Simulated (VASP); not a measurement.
Wanted: the native input for a VASP 6.6.1 run.

| Property | Result |
| --- | --- |
| Task | single point |
| Functional | r2SCAN |
| Potentials or basis | VASP PAW PBE potentials, release 64 (Os) |
| Cutoff | 520 eV |
| k mesh | 11 × 11 × 11 |
| Occupations | fermi-dirac, width 0.1 eV |
| Spin | no spin polarisation |
| Dipole correction | no |
| Further INCAR settings | ALGO = Normal; EDIFF = 1e-06; NBANDS = 15 |

Os:

```
CELL_PARAMETERS angstrom
0.00000 2.72192 2.72192
2.72192 0.00000 2.72192
2.72192 2.72192 0.00000
ATOMIC_POSITIONS crystal
Os 0.12500 0.12500 0.12500
Os 0.87500 0.87500 0.87500
```

This isn't the form of Os at room conditions, which is hcp.

The input as run:

POSCAR

```
Os
1.0
    0.0000000000      2.7219186266      2.7219186266
    2.7219186266      0.0000000000      2.7219186266
    2.7219186266      2.7219186266      0.0000000000
Os
2
Direct
    0.1250000000      0.1250000000      0.1250000000
    0.8750000000      0.8750000000      0.8750000000
```

INCAR.step1

```
SYSTEM = Os
PREC = Accurate
ENCUT = 520
ISMEAR = -1
SIGMA = 0.1
LREAL = .False.
LASPH = .True.
NELM = 60
NBANDS = 15
GGA = PE
ALGO = Normal
EDIFF = 1E-4
LWAVE = .True.
LCHARG = .False.
```

INCAR.step2

```
SYSTEM = Os
PREC = Accurate
ENCUT = 520
EDIFF = 1E-6
ISMEAR = -1
SIGMA = 0.1
LREAL = .False.
LASPH = .True.
NELM = 60
ALGO = Normal
ISIF = 2
LWAVE = .False.
LCHARG = .False.
METAGGA = R2SCAN
LMIXTAU = .True.
NBANDS = 15
ISTART = 1
```

KPOINTS

```
Automatic mesh
0
Gamma
  11 11 11
  0 0 0
```

Potentials or basis: VASP PAW PBE potentials, release 64 (Os).

Launch:

```sh
$ cat potpaw_PBE.64/Os/POTCAR > POTCAR
$ cp INCAR.step1 INCAR
$ mpirun -np 1 vasp_std > vasp.out
$ cp INCAR.step2 INCAR
$ mpirun -np 1 vasp_std > vasp.out
```

It gave:

- Pressure: 8.5 GPa
- Band gap on the k mesh: zero (bands 8 and 9 overlap by 1.11 eV)

Caveat: the cell stands under pressure; the PAW data sets were made with another functional, which shifts forces and pressure a little; spin-orbit coupling is left out, which moves the levels of the heavy elements.

Wall time 2.5 min on 1 thread of Intel Xeon 8481C, with other jobs on the host, peak memory 0.19 GiB.
